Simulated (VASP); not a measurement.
# Ba8Ti8O23 (a cell with a defect) in VASP: notebook

Ba8Ti8O23 (a cell with a defect) is run at these levels: PBE; tasks: single point.

Program: VASP 6.6.1. These are calculated values, not measurements. Logs are shortened: lines on timing, memory, paths and dates and some standing lists are left out, and cuts for length are marked.

## 1. The cell of the first run

The cell holds a defect, 39 atoms: a = 7.968 Å, b = 8.037 Å, c = 8.037 Å, α = 89.82°, β = 90.00°, γ = 90.00°.

## 2. Single point, PBE

Contents of INCAR:

```
PREC     = Accurate       # precision mode
ENCUT    = 520            # plane-wave cutoff, eV
EDIFF    = 1E-6           # SCF threshold, eV
ISMEAR   = 0              # smearing method
SIGMA    = 0.02           # smearing width, eV
LREAL    = Auto         
LASPH    = True           # aspherical terms in the spheres
NELM     = 120            # most SCF steps
ALGO     = Normal         # electronic algorithm
ISIF     = 2              # what is computed and relaxed
LWAVE    = False          # write WAVECAR
LCHARG   = False          # write CHGCAR
GGA      = PE             # functional
NBANDS   = 182            # bands
NELECT   = 312.0        
GGA_COMPAT= False        
KPAR     = 2            
NCORE    = 2
```

Contents of KPOINTS:

```
Automatic mesh
0
Gamma
  2 2 2
```

Contents of POSCAR:

```
Ba8Ti8O23
1.0
    7.9682000000      0.0000000000      0.0000000000
    0.0000000000      5.6741000000      5.6916000000
    0.0000000000     -5.6741000000      5.6916000000
Ba Ti O
8 8 23
Direct
    0.0027511860      0.0035849712      0.0077310032
    0.0034810873      0.0004697573      0.4983931284
    0.0069564017      0.5067290696      0.0081379274
    0.0058949324      0.5051759321      0.4988519336
    0.4903009463      0.0010985640      0.0085171855
    0.4895700409     -0.0008183891      0.4971180237
    0.4913458498      0.5036830556      0.0059711717
    0.4885263924      0.5049349790      0.4976862523
    0.2421101378      0.2576367791      0.2578662429
    0.2395790768      0.2603702157      0.7585279852
    0.2414149996      0.7590843054      0.2597434408
    0.2415812856      0.7570210772      0.7595739049
    0.7455151728      0.2682871942      0.2698992560
    0.7374986823      0.2308150483      0.7436803485
    0.7419147361      0.7606539426      0.2635134269
    0.7453200221      0.7730666438      0.7625969658
   -0.0018622776      0.2460739067      0.2422170836
    0.2516032479      0.2444280536      0.4868612148
    0.2514825180      0.4921991186      0.2491129904
    0.0046440852      0.2446345288      0.7358477609
    0.2504929595      0.2439193438      0.9910808319
    0.2505904721      0.4921823779      0.7455855608
    0.0051769534      0.7474642017      0.2474927524
    0.2512580006      0.7472454123      0.4932467165
    0.2511631234      0.9935399001      0.2473461425
   -0.0047242790      0.7375145078      0.7460776280
    0.2516303557      0.7504590929      0.9918335840
    0.2515741322      0.9864768719      0.7447895558
    0.5108929244      0.2459302653      0.2411076502
    0.7519620491      0.2668210490      0.5010287648
    0.7525072162      0.4957237397      0.2504966552
    0.5036512638      0.2462395172      0.7361439954
    0.7537234256      0.3250536314      0.9416537971
    0.5052762230      0.7473448866      0.2474983912
    0.7522892247      0.7433797442      0.4996480511
    0.7523305138      0.9943941299      0.2448935924
    0.5131972089      0.7352285355      0.7456590884
    0.7525559097      0.7402585682      0.9885823552
    0.7494078964      1.0011288182      0.7626966439
```

Potentials or basis: VASP PAW PBE potentials, release 64 (Ba_sv, Ti_sv, O).

On the command line:

```sh
> cat potpaw_PBE.64/Ba_sv/POTCAR potpaw_PBE.64/Ti_sv/POTCAR potpaw_PBE.64/O/POTCAR > POTCAR
> mpirun -np 4 vasp_std > vasp.out
```

OUTCAR:

```text
PREC = Accurate
   ENCUT = 520
   EDIFF = 1E-6
   ISMEAR = 0
   LREAL = Auto
   LASPH = True
   NELM = 120
   ISIF = 2
   GGA = PE
   NELECT = 312.0

 ion  position               nearest neighbor table
   1  0.003  0.004  0.008-  17 2.72  36 2.76  25 2.76  21 2.76  23 2.82  39 2.82  27 2.84  28 2.90
                            38 2.91  20 2.92  26 3.00  33 3.30  16 3.40  12 3.40  11 3.40  10 3.44
   2  0.003  0.000  0.498-  20 2.74  18 2.79  28 2.80  25 2.82  24 2.84  17 2.85  36 2.86  23 2.87
                            35 2.88  26 2.90  30 2.93  39 2.93  11 3.33   9 3.41  15 3.41  12 3.44
   3  0.007  0.507  0.008-  33 2.55  23 2.73  19 2.75  27 2.77  38 2.77  26 2.80  17 2.81  31 2.81
                            22 2.87  21 2.87  20 3.04  10 3.38  12 3.39   9 3.39  11 3.42  13 3.52
   4  0.006  0.505  0.499-  26 2.73  24 2.76  22 2.78  35 2.78  30 2.79  23 2.80  19 2.81  20 2.83
                            31 2.84  18 2.87  17 2.94   9 3.36  13 3.37  11 3.37  10 3.42  12 3.47
   5  0.490  0.001  0.009-  25 2.71  29 2.72  21 2.73  27 2.77  34 2.80  36 2.82  28 2.85  39 2.86
                            32 2.94  38 2.96  37 3.01  16 3.38  11 3.43  14 3.43  12 3.44  15 3.45
   6  0.490  0.999  0.497-  18 2.74  28 2.75  25 2.76  32 2.77  24 2.78  34 2.86  29 2.86  36 2.91
                            37 2.92  35 2.93  39 2.97  30 3.00  15 3.36  11 3.36  14 3.36   9 3.45
   7  0.491  0.504  0.006-  33 2.59  19 2.73  27 2.76  34 2.76  37 2.80  29 2.80  38 2.82  21 2.84
                            22 2.84  31 2.86  32 3.00  10 3.44   9 3.45  12 3.46  13 3.49  11 3.52
   8  0.489  0.505  0.498-  24 2.71  37 2.73  19 2.75  22 2.75  34 2.80  18 2.82  32 2.83  30 2.84
                            35 2.84  31 2.89  29 2.94  13 3.34   9 3.40  11 3.42  15 3.44  10 3.49
   9  0.242  0.258  0.258-  18 1.84  19 1.89  17 1.95  25 2.13  29 2.15  21 2.15   4 3.36   3 3.39
[... 16 lines left out ...]
  18  0.252  0.244  0.487-   9 1.84  10 2.19   6 2.74   2 2.79   8 2.82   4 2.87
  19  0.251  0.492  0.249-   9 1.89  11 2.15   7 2.73   3 2.75   8 2.75   4 2.81
  20  0.005  0.245  0.736-  10 1.89  14 2.13   2 2.74   4 2.83   1 2.92   3 3.04
  21  0.250  0.244  0.991-  10 1.88   9 2.15   5 2.73   1 2.76   7 2.84   3 2.87
  22  0.251  0.492  0.746-  10 1.87  12 2.13   8 2.75   4 2.78   7 2.84   3 2.87
[... 8 lines left out ...]
  31  0.753  0.496  0.250-  13 1.83  15 2.13   3 2.81   4 2.84   7 2.86   8 2.89
  32  0.504  0.246  0.736-  14 1.87  10 2.11   6 2.77   8 2.83   5 2.94   7 3.00
  33  0.754  0.325  0.942-  14 1.77   3 2.55   7 2.59   1 3.30
  34  0.505  0.747  0.247-  15 1.89  11 2.11   7 2.76   8 2.80   5 2.80   6 2.86
  35  0.752  0.743  0.500-  15 1.90  16 2.13   4 2.78   8 2.84   2 2.88   6 2.93
  36  0.752  0.994  0.245-  15 1.89  13 2.21   1 2.76   5 2.82   2 2.86   6 2.91
  37  0.513  0.735  0.746-  16 1.88  12 2.17   8 2.73   7 2.80   6 2.92   5 3.01
  38  0.753  0.740  0.989-  16 1.84  15 2.22   3 2.77   7 2.82   1 2.91   5 2.96
  39  0.749  0.001  0.763-  16 1.83  14 1.85   1 2.82   5 2.86   2 2.93   6 2.97

  LATTYP: Found a base centered orthorhombic cell.
 ALAT       =    11.3482000000
 B/A-ratio  =     1.0030841896
 C/A-ratio  =     0.7021554079

  Lattice vectors:

 A1 = (   0.0000000000,   5.6741000000,  -5.6916000000)
 A2 = (   0.0000000000,   5.6741000000,   5.6916000000)
 A3 = (   7.9682000000,   0.0000000000,   0.0000000000)

Analysis of symmetry for initial positions (statically):
=====================================================================
 Subroutine PRICEL returns:
 Original cell was already a primitive cell.

 Routine SETGRP: Setting up the symmetry group for a
 base centered orthorhombic supercell.

 Subroutine GETGRP returns: Found  1 space group operations
 (whereof  1 operations were pure point group operations)
 out of a pool of  8 trial point group operations.

The static configuration has the point symmetry C_1 .

Analysis of symmetry for dynamics (positions and initial velocities):
=====================================================================
 Subroutine PRICEL returns:
 Original cell was already a primitive cell.

 Routine SETGRP: Setting up the symmetry group for a
 base centered orthorhombic supercell.

 Subroutine GETGRP returns: Found  1 space group operations
 (whereof  1 operations were pure point group operations)
 out of a pool of  8 trial point group operations.

The dynamic configuration has the point symmetry C_1 .

 Subroutine INISYM returns: Found  1 space group operations
 (whereof  1 operations are pure point group operations),
 and found     1 'primitive' translations

----------------------------------------------------------------------------------------

                                     Primitive cell

  volume of cell :     514.6614

  direct lattice vectors                    reciprocal lattice vectors
     7.968200000  0.000000000  0.000000000     0.125498858  0.000000000  0.000000000
     0.000000000  5.674100000  5.691600000     0.000000000  0.088119702  0.087848760
     0.000000000 -5.674100000  5.691600000     0.000000000 -0.088119702  0.087848760

[... 105 lines left out ...]
     0.000000000  0.000000000  0.000000000

 Subroutine IBZKPT returns following result:
 ===========================================

 Found      8 irreducible k-points:

 Following reciprocal coordinates:
            Coordinates               Weight
  0.000000  0.000000  0.000000      1.000000
  0.500000  0.000000  0.000000      1.000000
  0.000000  0.500000  0.000000      1.000000
  0.000000  0.000000  0.500000      1.000000
  0.500000  0.500000  0.000000      1.000000
  0.500000  0.000000  0.500000      1.000000
  0.000000  0.500000  0.500000      1.000000
  0.500000  0.500000  0.500000      1.000000
   k-points           NKPTS =      8   k-points in BZ     NKDIM =      8   number of bands    NBANDS=    182
   number of dos      NEDOS =    301   number of ions     NIONS =     39
   total plane-waves  NPLWV = 216000
   dimension x,y,z NGX =    60 NGY =   60 NGZ =   60
   dimension x,y,z NGXF=   120 NGYF=  120 NGZF=  120
   ions per type =               8   8  23
   NGX,Y,Z   is equivalent  to a cutoff of  12.52, 12.41, 12.41 a.u.
   NGXF,Y,Z  is equivalent  to a cutoff of  25.04, 24.82, 24.82 a.u.
 SYSTEM =  unknown system
   PREC   = accura    normal or accurate (medium, high low for compatibility)
   ISTART =      0    job   : 0-new  1-cont  2-samecut
   ICHARG =      2    charge: 1-file 2-atom 10-const
   ISPIN  =      1    spin polarized calculation?
   LNONCOLLINEAR =      F non collinear calculations
   LSORBIT =      F    spin-orbit coupling
   LASPH  =      T    aspherical Exc in radial PAW
   ENCUT  =  520.0 eV  38.22 Ry    6.18 a.u.  14.82 14.94 14.94*2*pi/ulx,y,z
   NELM   =    120;   NELMIN=  2; NELMDL= -5     # of ELM steps
   EDIFF  = 0.1E-05   stopping-criterion for ELM
   LREAL  =      T    real-space projection
   EDIFFG = 0.1E-04   stopping-criterion for IOM
   NSW    =      0    number of steps for IOM
   IBRION =     -1    ionic relax: 0-MD 1-quasi-New 2-CG
   NFREE  =      0    steps in history (QN), initial steepest desc. (CG)
   ISIF   =      2    stress and relaxation
   ISYM   =      2    0-nonsym 1-usesym 2-fastsym
   POTIM  = 0.5000    time-step for ionic-motion
   TEBEG  =    0.0;   TEEND  =   0.0 temperature during run
   PSTRESS=    0.0 pullay stress
   NELECT =     312.0000    total number of electrons
   NUPDOWN=      -1.0000    fix difference up-down
   EMIN   =  10.00;   EMAX   =-10.00  energy-range for DOS
   EFERMI =   0.00;   METHOD = LEGACY
   ISMEAR =     0;   SIGMA  =   0.02  broadening in eV -4-tet -1-fermi 0-gaus
   EFERMI_NEDOS =   21; number of points for ismear=-14 and -15
   IALGO  =     38    algorithm
   IMIX   =      4    mixing-type and parameters
     AMIX     =   0.40;   BMIX     =  1.00
     AMIX_MAG =   1.60;   BMIX_MAG =  1.00
  volume/ion in A,a.u.               =      13.20        89.05
  Fermi-wavevector in a.u.,A,eV,Ry     =   1.385540  2.618292 26.119403  1.919722
  Thomas-Fermi vector in A             =   2.509941
   LORBIT       =      0    0 simple, 1 ext, 2 COOP (PROOUT), +10 PAW based schemes
   GGA     = PE    functional components
   LHFCALC =     F    Hartree Fock is set to
   AEXX    =    0.0000 exact exchange contribution
   IVDW    =     0    specifies the selected vdW correction
   LEPSILON=     F    determine dielectric tensor
   LRPA    =     F    only Hartree local field effects (RPA)
 non-spin polarized calculation
 Gauss-broadening in eV      SIGMA  =   0.02
  energy-cutoff  :      520.00
  volume of cell :      514.66
 maximum number of plane-waves:     13884
 NGX is ok and might be reduce to    60

 number of electron     312.0000021 magnetization

 Free energy of the ion-electron system (eV)
  ---------------------------------------------------
  ext. energy  EPLUGINS =         0.00000000
  ---------------------------------------------------
  free energy    TOTEN  =      -321.22796708 eV

  energy without entropy =     -321.22796708  energy(sigma->0) =     -321.22796708

 E-fermi :   3.8038     XC(G=0): -11.0480

 val. band max:        3.6705674499   @ k =   0.0000   0.0000   0.0000
 cond. band min:       5.9333923721   @ k =   0.0000   0.0000   0.0000
 fundamental gap:      2.2628249222
 Fermi energy:         3.8037955185

 k-point     1 :       0.0000    0.0000    0.0000
  band No.  band energies     occupation
      1     -52.8010      2.00000
      2     -52.7311      2.00000
      3     -52.7178      2.00000
      4     -52.7037      2.00000
      5     -52.6685      2.00000
      6     -52.6323      2.00000
[... 1357 lines left out ...]
    167       7.1009      0.00000
    168       7.1362      0.00000
 [bands above 168 left out]

------------------------ aborting loop because EDIFF is reached ----------------------------------------

  FORCE on cell =-STRESS in cart. coord.  units (eV):
  Direction    XX          YY          ZZ          XY          YZ          ZX
  --------------------------------------------------------------------------------------
  -------------------------------------------------------------------------------------
  Total        5.8724506      7.0139692      9.3927506      0.3515691      0.7145692     -0.5043357
  in kB       18.2813549     21.8349830     29.2402982      1.0944596      2.2245045     -1.5700328
  external PRESSURE =      23.1188787 kB  Pullay stress =       0.0000000 kB

 VOLUME and BASIS-vectors are now :
 -----------------------------------------------------------------------------
  energy-cutoff  :      520.00
  volume of cell :      514.66
      direct lattice vectors                 reciprocal lattice vectors
     7.968200000  0.000000000  0.000000000     0.125498858  0.000000000  0.000000000
     0.000000000  5.674100000  5.691600000     0.000000000  0.088119702  0.087848760
     0.000000000 -5.674100000  5.691600000     0.000000000 -0.088119702  0.087848760

 POSITION                                       TOTAL-FORCE (eV/Angst)
 -----------------------------------------------------------------------------------
      0.02192     -0.02353      0.06441        -0.070588      0.071479     -0.026585
      0.02774     -2.82527      2.83933        -0.052277      0.014398      0.002746
      0.05543      2.82906      2.93042        -0.009529      0.022571     -0.045477
      0.04697      0.03588      5.71453        -0.034463     -0.002638     -0.038794
      3.90682     -0.04209      0.05473         0.092873      0.069080     -0.023288
      3.90099      2.84876      8.51634         0.071082      0.015757     -0.001293
[... 31 lines left out ...]
      5.99652     -1.40901      9.83987         0.000104     -0.009881     -0.008625
      5.97143     -4.32121      4.34739        -0.019276      0.040193     -0.064363
 -----------------------------------------------------------------------------------
    total drift:                               -0.007717      0.014022     -0.027251

  FREE ENERGIE OF THE ION-ELECTRON SYSTEM (eV)
  ---------------------------------------------------
  free  energy   TOTEN  =      -321.2279670847 eV

  energy  without entropy=     -321.2279670847  energy(sigma->0) =     -321.22796708
```

Run time: 6.6 min. Hardware: 4 MPI ranks of AMD EPYC 7R13 (Zen 3), shared host; peak memory 0.48 GiB.

What came out:

| Quantity | Value |
| --- | --- |
| Free energy | -321.2280 eV |
| Largest force | 0.786 eV/Å |

Forces in eV/Å, atoms in the order of the input:
```
Ba  -0.071  0.071 -0.027
Ba  -0.052  0.014  0.003
Ba  -0.010  0.023 -0.045
Ba  -0.034 -0.003 -0.039
Ba   0.093  0.069 -0.023
Ba   0.071  0.016 -0.001
Ba   0.017  0.018 -0.016
Ba   0.064 -0.005 -0.043
Ti   0.003  0.011 -0.072
Ti  -0.004  0.023 -0.081
Ti   0.034  0.027 -0.078
Ti   0.005  0.020 -0.062
Ti   0.022  0.121 -0.085
Ti   0.103 -0.052  0.111
Ti   0.038 -0.016 -0.107
Ti   0.035  0.040 -0.072
O    0.005 -0.006  0.050
O   -0.007 -0.023  0.066
O   -0.004  0.060  0.022
O   -0.067  0.059  0.092
O    0.003  0.010  0.037
O    0.005  0.026  0.048
O   -0.031  0.027  0.010
O   -0.003 -0.002  0.040
O   -0.009  0.042  0.040
O   -0.018  0.014  0.014
O    0.001  0.000  0.037
O   -0.005  0.056  0.062
O   -0.039 -0.013  0.058
O   -0.004 -0.017  0.002
O   -0.001  0.021  0.065
O   -0.032  0.066  0.071
O   -0.029 -0.767 -0.171
O   -0.034  0.024  0.007
O    0.002 -0.040  0.078
O    0.000  0.047  0.075
O   -0.027  0.009  0.008
O    0.000 -0.010 -0.009
O   -0.019  0.040 -0.064
```

Levels at points of the mesh, in eV from the Fermi level:
```
           k point  band 152  band 153  band 154  band 155  band 156  band 157  band 158  band 159  band 160  band 161
(0.00, 0.00, 0.00)     -0.52     -0.25     -0.23     -0.15     -0.13      2.13      2.28      2.36      2.37      2.44
(0.50, 0.00, 0.00)     -0.56     -0.53     -0.51     -0.47     -0.25      2.34      2.39      2.62      2.74      2.82
(0.00, 0.50, 0.00)     -0.63     -0.61     -0.57     -0.20     -0.15      2.23      2.43      2.49      2.73      2.92
(0.00, 0.00, 0.50)     -0.63     -0.57     -0.55     -0.40     -0.15      2.23      2.29      2.60      2.69      2.89
(0.50, 0.50, 0.00)     -0.65     -0.62     -0.57     -0.56     -0.43      2.49      2.66      2.80      2.82      2.94
(0.50, 0.00, 0.50)     -0.66     -0.60     -0.59     -0.56     -0.44      2.50      2.60      2.76      2.79      2.88
(0.00, 0.50, 0.50)     -0.67     -0.66     -0.62     -0.57     -0.41      2.44      2.67      2.82      2.88      2.92
(0.50, 0.50, 0.50)     -0.70     -0.69     -0.65     -0.62     -0.50      2.49      2.76      2.88      2.91      3.08
```

Caveat: the cell carries a net charge on a neutralising background, which shifts energy and pressure; the cell is charged against a uniform background, so pressure and absolute levels hang on convention; spin-orbit coupling is left out, which moves the levels of the heavy elements.

(Part 1 of 2 ends here.)
